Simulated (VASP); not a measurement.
# GaN (P6_3mc) in VASP: single point with PBE

Aim: the single point of GaN with PBE.

All numbers are computed with VASP 6.6.1; they aren't measurements. Logs are shortened: lines on timing, memory, paths and dates and some standing lists are left out, and cuts for length are marked.

### Step 1. The cell of the first run

The structure is hexagonal, space group P6_3mc (No. 186). The conventional cell has a = 3.218 Å, b = 3.218 Å, c = 5.243 Å, α = 90.00°, β = 90.00°, γ = 120.00°. Within 2.6 Å of Ga (site symmetry 3m) lie 4 N at 1.97 to 1.98 Å. Within 2.6 Å of N (site symmetry 3m) lie 4 Ga at 1.97 to 1.98 Å.

### Step 2. Single point, PBE

INCAR

```
  ALGO = Normal
  EDIFF = 1E-6
  ENCUT = 600
  GGA = PE
  GGA_COMPAT = F
  ISIF = 2
  ISMEAR = 0
  LASPH = T
  LCHARG = T
  LELF = T
  LREAL = F
  LVHAR = T
  LWAVE = F
  NBANDS = 26
  NELM = 120
  PREC = Accurate
  SIGMA = 0.01
```

KPOINTS

```
k-points
0
Gamma
  12 12 6
```

POSCAR

```
GaN
1.0
    3.2183708026      0.0000000000      0.0000000000
   -1.6091854013      2.7871908738      0.0000000000
    0.0000000000      0.0000000000      5.2431683762
Ga N
2 2
Direct
    0.6666666667      0.3333333333      0.4991348587
    0.3333333333      0.6666666667      0.9991348587
    0.6666666667      0.3333333333      0.8758651413
    0.3333333333      0.6666666667      0.3758651413
```

Potentials or basis: VASP PAW PBE potentials, release 64 (Ga_d, N).

The run is started by

```console
$ cat potpaw_PBE.64/Ga_d/POTCAR potpaw_PBE.64/N/POTCAR > POTCAR
$ mpirun -np 1 vasp_std > vasp.out
```

OUTCAR:

```text
EDIFF = 1E-6
   ENCUT = 600
   GGA = PE
   ISIF = 2
   ISMEAR = 0
   LASPH = T
   LREAL = F
   NELM = 120
   PREC = Accurate

 ion  position               nearest neighbor table
   1  0.667  0.333  0.499-   4 1.97   4 1.97   4 1.97   3 1.98
   2  0.333  0.667  0.999-   3 1.97   3 1.97   3 1.97   4 1.98
   3  0.667  0.333  0.876-   2 1.97   2 1.97   2 1.97   1 1.98
   4  0.333  0.667  0.376-   1 1.97   1 1.97   1 1.97   2 1.98

  LATTYP: Found a hexagonal cell.
 ALAT       =     3.2183708026
 C/A-ratio  =     1.6291374418

  Lattice vectors:

 A1 = (   3.2183708026,   0.0000000000,   0.0000000000)
 A2 = (  -1.6091854013,   2.7871908738,   0.0000000000)
 A3 = (   0.0000000000,   0.0000000000,   5.2431683762)

Analysis of symmetry for initial positions (statically):
=====================================================================
 Subroutine PRICEL returns:
 Original cell was already a primitive cell.

 Routine SETGRP: Setting up the symmetry group for a
 hexagonal supercell.

 Subroutine GETGRP returns: Found 12 space group operations
 (whereof  6 operations were pure point group operations)
 out of a pool of 24 trial point group operations.

The static configuration has the point symmetry C_3v.
 The point group associated with its full space group is C_6v.

Analysis of symmetry for dynamics (positions and initial velocities):
=====================================================================
 Subroutine PRICEL returns:
 Original cell was already a primitive cell.

 Routine SETGRP: Setting up the symmetry group for a
 hexagonal supercell.

 Subroutine GETGRP returns: Found 12 space group operations
 (whereof  6 operations were pure point group operations)
 out of a pool of 24 trial point group operations.

The dynamic configuration has the point symmetry C_3v.
 The point group associated with its full space group is C_6v.

 Subroutine INISYM returns: Found 12 space group operations
 (whereof  6 operations are pure point group operations),
 and found     1 'primitive' translations

----------------------------------------------------------------------------------------

                                     Primitive cell

  volume of cell :      47.0323

  direct lattice vectors                    reciprocal lattice vectors
     3.218370803  0.000000000  0.000000000     0.310716217  0.179392091  0.000000000
    -1.609185401  2.787190874  0.000000000     0.000000000  0.358784183  0.000000000
     0.000000000  0.000000000  5.243168376     0.000000000  0.000000000  0.190724373

  length of vectors
     3.218370803  3.218370803  5.243168376     0.358784183  0.358784183  0.190724373

  position of ions in fractional coordinates (direct lattice)
     0.666666667  0.333333333  0.499134859
     0.333333333  0.666666667  0.999134859
     0.666666667  0.333333333  0.875865141
     0.333333333  0.666666667  0.375865141

  ion indices of the primitive-cell ions
   primitive index   ion index
                 1           1
                 2           2
                 3           3
                 4           4

----------------------------------------------------------------------------------------

 KPOINTS: k-points

Automatic generation of k-mesh.
 Grid dimensions read from file:
 generate k-points for:   12   12    6

 Generating k-lattice:

  Cartesian coordinates                     Fractional coordinates (reciprocal lattice)
     0.025893018  0.014949341  0.000000000     0.083333333  0.000000000  0.000000000
     0.000000000  0.029898682  0.000000000     0.000000000  0.083333333  0.000000000
     0.000000000  0.000000000  0.031787395     0.000000000  0.000000000  0.166666667

  Length of vectors
     0.029898682  0.029898682  0.031787395

  Shift w.r.t. Gamma in fractional coordinates (k-lattice)
     0.000000000  0.000000000  0.000000000

 Subroutine IBZKPT returns following result:
 ===========================================

 Found     76 irreducible k-points:

 Following reciprocal coordinates:
            Coordinates               Weight
  0.000000  0.000000  0.000000      1.000000
  0.083333  0.000000  0.000000      6.000000
  0.166667  0.000000  0.000000      6.000000
  0.250000  0.000000  0.000000      6.000000
  0.333333 -0.000000  0.000000      6.000000
  0.416667  0.000000  0.000000      6.000000
[... 16 lines left out ...]
  0.250000  0.000000  0.166667     12.000000
  0.333333 -0.000000  0.166667     12.000000
 [... further k-points ...]
   k-points           NKPTS =     76   k-points in BZ     NKDIM =     76   number of bands    NBANDS=     26
   number of dos      NEDOS =    301   number of ions     NIONS =      4
   total plane-waves  NPLWV =  32928
   dimension x,y,z NGX =    28 NGY =   28 NGZ =   42
   dimension x,y,z NGXF=    56 NGYF=   56 NGZF=   84
   ions per type =               2   2
   NGX,Y,Z   is equivalent  to a cutoff of  14.46, 14.46, 13.32 a.u.
   NGXF,Y,Z  is equivalent  to a cutoff of  28.93, 28.93, 26.63 a.u.
 SYSTEM =  unknown system
   PREC   = accura    normal or accurate (medium, high low for compatibility)
   ISTART =      0    job   : 0-new  1-cont  2-samecut
   ICHARG =      2    charge: 1-file 2-atom 10-const
   ISPIN  =      1    spin polarized calculation?
   LNONCOLLINEAR =      F non collinear calculations
   LSORBIT =      F    spin-orbit coupling
   LASPH  =      T    aspherical Exc in radial PAW
   ENCUT  =  600.0 eV  44.10 Ry    6.64 a.u.   6.43  6.43 10.47*2*pi/ulx,y,z
   NELM   =    120;   NELMIN=  2; NELMDL= -5     # of ELM steps
   EDIFF  = 0.1E-05   stopping-criterion for ELM
   LREAL  =      F    real-space projection
   EDIFFG = 0.1E-04   stopping-criterion for IOM
   NSW    =      0    number of steps for IOM
   IBRION =     -1    ionic relax: 0-MD 1-quasi-New 2-CG
   NFREE  =      0    steps in history (QN), initial steepest desc. (CG)
   ISIF   =      2    stress and relaxation
   ISYM   =      2    0-nonsym 1-usesym 2-fastsym
   POTIM  = 0.5000    time-step for ionic-motion
   TEBEG  =    0.0;   TEEND  =   0.0 temperature during run
   PSTRESS=    0.0 pullay stress
   NELECT =      36.0000    total number of electrons
   NUPDOWN=      -1.0000    fix difference up-down
   EMIN   =  10.00;   EMAX   =-10.00  energy-range for DOS
   EFERMI =   0.00;   METHOD = LEGACY
   ISMEAR =     0;   SIGMA  =   0.01  broadening in eV -4-tet -1-fermi 0-gaus
   EFERMI_NEDOS =   21; number of points for ismear=-14 and -15
   IALGO  =     38    algorithm
   IMIX   =      4    mixing-type and parameters
     AMIX     =   0.40;   BMIX     =  1.00
     AMIX_MAG =   1.60;   BMIX_MAG =  1.00
  volume/ion in A,a.u.               =      11.76        79.35
  Fermi-wavevector in a.u.,A,eV,Ry     =   1.497534  2.829930 30.512551  2.242609
  Thomas-Fermi vector in A             =   2.609410
   LORBIT       =      0    0 simple, 1 ext, 2 COOP (PROOUT), +10 PAW based schemes
   GGA     = PE    functional components
   LHFCALC =     F    Hartree Fock is set to
   AEXX    =    0.0000 exact exchange contribution
   IVDW    =     0    specifies the selected vdW correction
   LEPSILON=     F    determine dielectric tensor
   LRPA    =     F    only Hartree local field effects (RPA)
 non-spin polarized calculation
 Gauss-broadening in eV      SIGMA  =   0.01
  energy-cutoff  :      600.00
  volume of cell :       47.03
 maximum number of plane-waves:      1587
 NGX is ok and might be reduce to    28

 number of electron      36.0000002 magnetization

 Free energy of the ion-electron system (eV)
  ---------------------------------------------------
  ext. energy  EPLUGINS =         0.00000000
  ---------------------------------------------------
  free energy    TOTEN  =       -24.33085311 eV

  energy without entropy =      -24.33085311  energy(sigma->0) =      -24.33085311

 E-fermi :   5.0708     XC(G=0): -11.5151

 val. band max:        5.0086107610   @ k =   0.0000   0.0000   0.0000
 cond. band min:       6.7245864645   @ k =   0.0000   0.0000   0.0000
 fundamental gap:      1.7159757035
 Fermi energy:         5.0708373244

 k-point     1 :       0.0000    0.0000    0.0000
  band No.  band energies     occupation
      1     -10.7273      2.00000
      2      -9.9040      2.00000
      3      -8.4122      2.00000
      4      -8.3979      2.00000
      5      -8.3979      2.00000
      6      -8.3421      2.00000
[... 18 lines left out ...]
     25      16.4966      0.00000
     26      16.4966      0.00000

 k-point     2 :       0.0833    0.0000    0.0000
  band No.  band energies     occupation
      1     -10.6630      2.00000
      2      -9.8883      2.00000
      3      -8.4064      2.00000
      4      -8.3886      2.00000
      5      -8.3742      2.00000
      6      -8.3349      2.00000
[... 18 lines left out ...]
     25      16.1516      0.00000
     26      16.6457      0.00000

 k-point     3 :       0.1667    0.0000    0.0000
  band No.  band energies     occupation
      1     -10.4892      2.00000
      2      -9.8499      2.00000
      3      -8.3841      2.00000
      4      -8.3660      2.00000
      5      -8.3206      2.00000
      6      -8.2952      2.00000
[... 18 lines left out ...]
     25      16.1660      0.00000
     26      16.9981      0.00000

 k-point     4 :       0.2500    0.0000    0.0000
  band No.  band energies     occupation
      1     -10.2641      2.00000
      2      -9.8082      2.00000
      3      -8.3610      2.00000
      4      -8.3437      2.00000
      5      -8.2821      2.00000
      6      -8.2487      2.00000
[... 18 lines left out ...]
     25      16.2715      0.00000
     26      17.4676      0.00000
[... 496 lines left out ...]
      1     -10.4242      2.00000
      2      -9.8668      2.00000
      3      -8.3805      2.00000
      4      -8.3630      2.00000
      5      -8.3251      2.00000
      6      -8.3015      2.00000
[... 18 lines left out ...]
     25      15.7799      0.00000
     26      16.7993      0.00000

 k-point    23 :       0.2500    0.0000    0.1667
  band No.  band energies     occupation
      1     -10.2128      2.00000
      2      -9.8176      2.00000
      3      -8.3611      2.00000
      4      -8.3378      2.00000
      5      -8.2943      2.00000
      6      -8.2554      2.00000
[... 18 lines left out ...]
     25      15.9153      0.00000
     26      17.3064      0.00000

 k-point    24 :       0.3333   -0.0000    0.1667
  band No.  band energies     occupation
      1     -10.0310      2.00000
      2      -9.7817      2.00000
      3      -8.3526      2.00000
      4      -8.3233      2.00000
      5      -8.2693      2.00000
      6      -8.2112      2.00000
[... 18 lines left out ...]
     25      16.1693      0.00000
     26      17.8638      0.00000

 [... further k-points ...]

------------------------ aborting loop because EDIFF is reached ----------------------------------------

  FORCE on cell =-STRESS in cart. coord.  units (eV):
  Direction    XX          YY          ZZ          XY          YZ          ZX
  --------------------------------------------------------------------------------------
  -------------------------------------------------------------------------------------
  Total       -0.0011350     -0.0011350      0.0080218      0.0000000     -0.0000000      0.0000000
  in kB       -0.0386653     -0.0386653      0.2732677      0.0000000     -0.0000000      0.0000000
  external PRESSURE =       0.0653124 kB  Pullay stress =       0.0000000 kB

 VOLUME and BASIS-vectors are now :
 -----------------------------------------------------------------------------
  energy-cutoff  :      600.00
  volume of cell :       47.03
      direct lattice vectors                 reciprocal lattice vectors
     3.218370803  0.000000000  0.000000000     0.310716217  0.179392091  0.000000000
    -1.609185401  2.787190874  0.000000000     0.000000000  0.358784183  0.000000000
     0.000000000  0.000000000  5.243168376     0.000000000  0.000000000  0.190724373

 POSITION                                       TOTAL-FORCE (eV/Angst)
 -----------------------------------------------------------------------------------
      1.60919      0.92906      2.61705        -0.000000      0.000000      0.000217
     -0.00000      1.85813      5.23863         0.000000     -0.000000      0.000217
      1.60919      0.92906      4.59231        -0.000000     -0.000000     -0.000217
     -0.00000      1.85813      1.97072         0.000000     -0.000000     -0.000217
 -----------------------------------------------------------------------------------
    total drift:                                0.000000      0.000001      0.000194

  FREE ENERGIE OF THE ION-ELECTRON SYSTEM (eV)
  ---------------------------------------------------
  free  energy   TOTEN  =       -24.3308531115 eV

  energy  without entropy=      -24.3308531115  energy(sigma->0) =      -24.33085311
```

It took 74 s on 1 thread of Oxide Virtual Turin-like, shared host; peak memory 0.2 GiB.

What came out:

```
Free energy            : -24.3309 eV
Pressure               : 0.0 GPa
Band gap on the k mesh : 1.72 eV
```
